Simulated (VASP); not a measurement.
Wanted: the native input for a VASP 6.6.1 run.

```yaml
Task: single point
Functional: PBEsol
Potentials_or_basis: VASP PAW PBE potentials, release 64 (In_d, Se)
Cutoff: 520 eV
k_mesh: 8 × 8 × 4
Occupations: gaussian, width 0.1 eV
Spin: no spin polarisation
Dipole_correction: no
Further_INCAR_settings: ALGO = Fast; EDIFF = 1e-06; NBANDS = 34
```

The structure of InSe2 lies in POSCAR:

```
InSe2
1.0
    3.9270757533     -0.0518420432      0.0414956638
   -0.0518420432      3.8601552368      0.0138576913
    0.1025565645      0.0342492945      9.6935395270
In Se
2 4
Direct
    0.0207369997      0.5039957392      0.7064070105
    0.5041949102      0.0298992359      0.2829245330
   -0.0061395236      0.5209272203      0.3768776956
    0.4822992083      0.0548078754      0.6293459235
   -0.0215138425     -0.0364804405      0.0043115832
    0.4989402611      0.4646776662     -0.0147760375
```

These files were run (other wordings do the same):

INCAR

```
SYSTEM = InSe2
ALGO = Fast
EDIFF = 1E-6
ENCUT = 520
GGA = PS
ISIF = 2
ISMEAR = 0
LASPH = .True.
LCHARG = .True.
LELF = .True.
LREAL = .False.
LVHAR = .True.
LWAVE = .False.
NBANDS = 34
NELM = 80
PREC = Accurate
SIGMA = 0.1
```

KPOINTS

```
k-points
0
Gamma
  8 8 4
  0 0 0
```

Potentials or basis: VASP PAW PBE potentials, release 64 (In_d, Se).

The run is started by

```bash
$ cat potpaw_PBE.64/In_d/POTCAR potpaw_PBE.64/Se/POTCAR > POTCAR
$ mpirun -np 1 vasp_std > vasp.out
```

It gave:

```yaml
Pressure: -3.2 GPa
Largest_force: 0.648 eV/Å
Band_gap_on_the_k_mesh: zero (bands 25 and 26 overlap by 1.74 eV)
```

Caveat: the cell stands under tension; the PAW data sets were made with another functional, which shifts forces and pressure a little; spin-orbit coupling is left out, which moves the levels of the heavy elements.

It took 12 min on 1 thread of AMD EPYC 9755 128-Core Processor, on a shared host, peak memory 0.58 GiB.
